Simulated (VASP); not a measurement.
Input of a VASP 6.6.1 run:

INCAR

```
SYSTEM = GaN
ALGO = Normal
DIPOL = 0.5 0.5 0.500
EDIFF = 1E-6
ENCUT = 520
GGA_COMPAT = .FALSE.
IDIPOL = 3
ISIF = 2
ISMEAR = 0
LASPH = .TRUE.
LCHARG = .TRUE.
LDIPOL = .TRUE.
LELF = .TRUE.
LREAL = .FALSE.
LVACPOTAV = .TRUE.
LVHAR = .TRUE.
LWAVE = .FALSE.
NBANDS = 16
NELM = 120
NELMDL = -8
PREC = Accurate
SIGMA = 0.02
```

KPOINTS

```
k-points
0
G
  12 12 1
  0 0 0
```

File POSCAR:

```
GaN
1.0
    2.9780000000      0.0000000000      0.0000000000
   -1.4890000000      2.5790236525      0.0000000000
    0.0000000000      0.0000000000     28.0000000000
Ga N
1 1
Direct
    0.3333333333      0.6666666667      0.5000000000
    0.6666666667      0.3333333333      0.5000000000
```

Potentials or basis: VASP PAW LDA potentials, release 64 (Ga_d, N).

Run with:

```bash
$ cat potpaw_LDA.64/Ga_d/POTCAR potpaw_LDA.64/N/POTCAR > POTCAR
$ mpirun -np 1 vasp_std > vasp.out
```

Question: Estimate the band gap on the k mesh.

Answer: 2.85 eV.

The LDA single point behind this (2 atoms in its input) took 1.8 min of wall time on one MPI rank of Intel Xeon (Emerald Rapids). The host was shared with other jobs.
